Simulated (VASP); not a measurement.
# BaZrO3 (Pm-3m) in VASP: single point with PBE

Aim: the single point of BaZrO3 with PBE.

All numbers are computed with VASP 6.6.1; they aren't measurements. Logs are shortened: lines on timing, memory, paths and dates and some standing lists are left out, and cuts for length are marked.

## 1. The cell of the first run

The structure is cubic, space group Pm-3m (No. 221). The conventional cell has a = 4.205 Å, b = 4.205 Å, c = 4.205 Å, α = 90.00°, β = 90.00°, γ = 90.00°. Ba (site symmetry m-3m) has 12 O at 2.97 Å and 8 Zr at 3.64 Å within 3.9 Å. Zr (site symmetry m-3m) has 6 O at 2.10 Å within 2.8 Å. O (site symmetry 4/mmm) has 2 Zr at 2.10 Å within 2.8 Å.

## 2. Single point, PBE

INCAR

```
SYSTEM = BaZrO3
PREC = Accurate ; ENCUT = 1340
EDIFF = 1E-6 ; ISMEAR = 0
SIGMA = 0.01 ; LREAL = .FALSE.
LASPH = .TRUE. ; NELM = 120
ALGO = Normal ; ISIF = 2
LWAVE = .FALSE. ; LCHARG = .FALSE.
GGA = PE ; NBANDS = 28
GGA_COMPAT = .FALSE.
```

KPOINTS

```
regular mesh
0
G
  6 6 6
  0 0 0
```

POSCAR

```
BaZrO3
1.0
    4.2052648199      0.0000000000      0.0000000000
    0.0000000000      4.2052648199      0.0000000000
    0.0000000000      0.0000000000      4.2052648199
Ba Zr O
1 1 3
Direct
    0.0000000000      0.0000000000      0.0000000000
    0.5000000000      0.5000000000      0.5000000000
    0.0000000000      0.5000000000      0.5000000000
    0.5000000000      0.0000000000      0.5000000000
    0.5000000000      0.5000000000      0.0000000000
```

Potentials or basis: VASP PAW PBE potentials, release 64 (Ba_sv, Zr_sv, O_h).

On the command line:

```console
$ cat potpaw_PBE.64/Ba_sv/POTCAR potpaw_PBE.64/Zr_sv/POTCAR potpaw_PBE.64/O_h/POTCAR > POTCAR
$ mpirun -np 1 vasp_std > vasp.out
```

OUTCAR:

```text
SYSTEM = BaZrO3
   PREC = Accurate
   ENCUT = 1340
   EDIFF = 1E-6
   ISMEAR = 0
   LREAL = .FALSE.
   LASPH = .TRUE.
   NELM = 120
   ISIF = 2
   GGA = PE

 ion  position               nearest neighbor table
   1  0.000  0.000  0.000-   3 2.97   4 2.97   5 2.97   3 2.97   4 2.97   3 2.97   5 2.97   3 2.97
                             4 2.97   5 2.97   4 2.97   5 2.97   2 3.64   2 3.64   2 3.64   2 3.64
   2  0.500  0.500  0.500-   3 2.10   4 2.10   5 2.10   5 2.10   4 2.10   3 2.10   1 3.64   1 3.64
                             1 3.64   1 3.64   1 3.64   1 3.64   1 3.64   1 3.64
   3  0.000  0.500  0.500-   2 2.10   2 2.10   1 2.97   1 2.97   1 2.97   1 2.97
   4  0.500  0.000  0.500-   2 2.10   2 2.10   1 2.97   1 2.97   1 2.97   1 2.97
   5  0.500  0.500  0.000-   2 2.10   2 2.10   1 2.97   1 2.97   1 2.97   1 2.97

  LATTYP: Found a simple cubic cell.
 ALAT       =     4.2052648199

  Lattice vectors:

 A1 = (   4.2052648199,   0.0000000000,   0.0000000000)
 A2 = (   0.0000000000,   4.2052648199,   0.0000000000)
 A3 = (   0.0000000000,   0.0000000000,   4.2052648199)

Analysis of symmetry for initial positions (statically):
=====================================================================
 Subroutine PRICEL returns:
 Original cell was already a primitive cell.

 Routine SETGRP: Setting up the symmetry group for a
 simple cubic supercell.

 Subroutine GETGRP returns: Found 48 space group operations
 (whereof 48 operations were pure point group operations)
 out of a pool of 48 trial point group operations.

The static configuration has the point symmetry O_h .

Analysis of symmetry for dynamics (positions and initial velocities):
=====================================================================
 Subroutine PRICEL returns:
 Original cell was already a primitive cell.

 Routine SETGRP: Setting up the symmetry group for a
 simple cubic supercell.

 Subroutine GETGRP returns: Found 48 space group operations
 (whereof 48 operations were pure point group operations)
 out of a pool of 48 trial point group operations.

The dynamic configuration has the point symmetry O_h .

 Subroutine INISYM returns: Found 48 space group operations
 (whereof 48 operations are pure point group operations),
 and found     1 'primitive' translations

----------------------------------------------------------------------------------------

[... 93 lines left out ...]
   EDIFF  = 0.1E-05   stopping-criterion for ELM
   LREAL  =      F    real-space projection
   EDIFFG = 0.1E-04   stopping-criterion for IOM
   NSW    =      0    number of steps for IOM
   IBRION =     -1    ionic relax: 0-MD 1-quasi-New 2-CG
   NFREE  =      0    steps in history (QN), initial steepest desc. (CG)
   ISIF   =      2    stress and relaxation
   ISYM   =      2    0-nonsym 1-usesym 2-fastsym
   POTIM  = 0.5000    time-step for ionic-motion
   TEBEG  =    0.0;   TEEND  =   0.0 temperature during run
   PSTRESS=    0.0 pullay stress
   NELECT =      40.0000    total number of electrons
   NUPDOWN=      -1.0000    fix difference up-down
   EMIN   =  10.00;   EMAX   =-10.00  energy-range for DOS
   EFERMI =   0.00;   METHOD = LEGACY
   ISMEAR =     0;   SIGMA  =   0.01  broadening in eV -4-tet -1-fermi 0-gaus
   EFERMI_NEDOS =   21; number of points for ismear=-14 and -15
   IALGO  =     38    algorithm
   IMIX   =      4    mixing-type and parameters
     AMIX     =   0.40;   BMIX     =  1.00
     AMIX_MAG =   1.60;   BMIX_MAG =  1.00
  volume/ion in A,a.u.               =      14.87       100.37
  Fermi-wavevector in a.u.,A,eV,Ry     =   1.331378  2.515940 24.117255  1.772568
  Thomas-Fermi vector in A             =   2.460394
   LORBIT       =      0    0 simple, 1 ext, 2 COOP (PROOUT), +10 PAW based schemes
   GGA     = PE    functional components
   LHFCALC =     F    Hartree Fock is set to
   AEXX    =    0.0000 exact exchange contribution
   IVDW    =     0    specifies the selected vdW correction
   LEPSILON=     F    determine dielectric tensor
   LRPA    =     F    only Hartree local field effects (RPA)
 non-spin polarized calculation
 Gauss-broadening in eV      SIGMA  =   0.01
  energy-cutoff  :     1340.00
  volume of cell :       74.37
 maximum number of plane-waves:      8340
   NGX = 25   NGY = 25   NGZ = 25

 number of electron      39.9999999 magnetization

 Free energy of the ion-electron system (eV)
  ---------------------------------------------------
  ext. energy  EPLUGINS =         0.00000000
  ---------------------------------------------------
  free energy    TOTEN  =       -41.73146249 eV

  energy without entropy =      -41.73146249  energy(sigma->0) =      -41.73146249

 E-fermi :   4.1267     XC(G=0): -10.7240

 val. band max:        4.0244843322   @ k =   0.5000   0.5000   0.5000
 cond. band min:       7.1972278270   @ k =   0.0000   0.0000   0.0000
 fundamental gap:      3.1727434948
 Fermi energy:         4.1267474693

 k-point     1 :       0.0000    0.0000    0.0000
  band No.  band energies     occupation
      1     -43.0531      2.00000
      2     -21.3170      2.00000
      3     -21.2009      2.00000
      4     -21.2009      2.00000
      5     -21.2009      2.00000
      6     -12.3251      2.00000
[... 609 lines left out ...]
     27      13.1062      0.00000
     28      13.1062      0.00000

------------------------ aborting loop because EDIFF is reached ----------------------------------------

  FORCE on cell =-STRESS in cart. coord.  units (eV):
  Direction    XX          YY          ZZ          XY          YZ          ZX
  --------------------------------------------------------------------------------------
  -------------------------------------------------------------------------------------
  Total        1.5267240      1.5267240      1.5267240      0.0000000     -0.0000000     -0.0000000
  in kB       32.8920592     32.8920592     32.8920592      0.0000000     -0.0000000     -0.0000000
  external PRESSURE =      32.8920592 kB  Pullay stress =       0.0000000 kB

 VOLUME and BASIS-vectors are now :
 -----------------------------------------------------------------------------
  energy-cutoff  :     1340.00
  volume of cell :       74.37
      direct lattice vectors                 reciprocal lattice vectors
     4.205264820  0.000000000  0.000000000     0.237797153  0.000000000  0.000000000
     0.000000000  4.205264820  0.000000000     0.000000000  0.237797153  0.000000000
     0.000000000  0.000000000  4.205264820     0.000000000  0.000000000  0.237797153

 POSITION                                       TOTAL-FORCE (eV/Angst)
 -----------------------------------------------------------------------------------
      0.00000      0.00000      0.00000         0.000000      0.000000      0.000000
      2.10263      2.10263      2.10263         0.000000      0.000000      0.000000
      0.00000      2.10263      2.10263         0.000000      0.000000      0.000000
      2.10263      0.00000      2.10263         0.000000      0.000000      0.000000
      2.10263      2.10263      0.00000         0.000000      0.000000      0.000000
 -----------------------------------------------------------------------------------
    total drift:                                0.000000     -0.000000      0.000000

  FREE ENERGIE OF THE ION-ELECTRON SYSTEM (eV)
  ---------------------------------------------------
  free  energy   TOTEN  =       -41.7314624877 eV

  energy  without entropy=      -41.7314624877  energy(sigma->0) =      -41.73146249
```

OSZICAR:

```text
N       E                     dE             d eps       ncg     rms          rms(c)
DAV:   1     0.540990483772E+03    0.54099E+03   -0.36678E+04  1120   0.294E+03
DAV:   2     0.190903628683E+02   -0.52190E+03   -0.49967E+03  1328   0.493E+02
DAV:   3    -0.463610870547E+02   -0.65451E+02   -0.64639E+02  1572   0.154E+02
DAV:   4    -0.492289105898E+02   -0.28678E+01   -0.28626E+01  1752   0.281E+01
DAV:   5    -0.492867384215E+02   -0.57828E-01   -0.57805E-01  1516   0.341E+00    0.286E+01
DAV:   6    -0.417885699746E+02    0.74982E+01   -0.37518E+01  1460   0.380E+01    0.125E+01
DAV:   7    -0.417497557512E+02    0.38814E-01   -0.30709E+00  1544   0.981E+00    0.779E+00
DAV:   8    -0.417355435524E+02    0.14212E-01   -0.44237E-01  1436   0.543E+00    0.944E-01
DAV:   9    -0.417293695770E+02    0.61740E-02   -0.77496E-02  1636   0.158E+00    0.580E-01
DAV:  10    -0.417317224278E+02   -0.23529E-02   -0.16363E-02  1612   0.112E+00    0.333E-01
DAV:  11    -0.417313594125E+02    0.36302E-03   -0.23254E-03  1508   0.403E-01    0.430E-02
DAV:  12    -0.417314561400E+02   -0.96728E-04   -0.31767E-04  1308   0.142E-01    0.279E-02
DAV:  13    -0.417314589153E+02   -0.27753E-05   -0.35536E-05  1752   0.388E-02    0.102E-02
DAV:  14    -0.417314624475E+02   -0.35322E-05   -0.15783E-05  1296   0.339E-02    0.298E-03
DAV:  15    -0.417314624877E+02   -0.40203E-07   -0.59436E-07   844   0.632E-03
   1 F= -.41731462E+02 E0= -.41731462E+02  d E =-.299685E-49
```

Run time: 3 min. Hardware: 1 thread of Intel Xeon Platinum 8259CL at 2.50GHz (Skylake/Cascade Lake), shared host; peak memory 0.46 GiB.

Results:

```yaml
Free_energy: -41.7315 eV
Pressure: 3.3 GPa
Band_gap_on_the_k_mesh: 3.17 eV (least direct gap 3.40 eV)
```

Caveat: the cell stands under pressure; spin-orbit coupling is left out, which moves the levels of the heavy elements. PBE gaps usually lie below the measured ones, often by a third to a half.
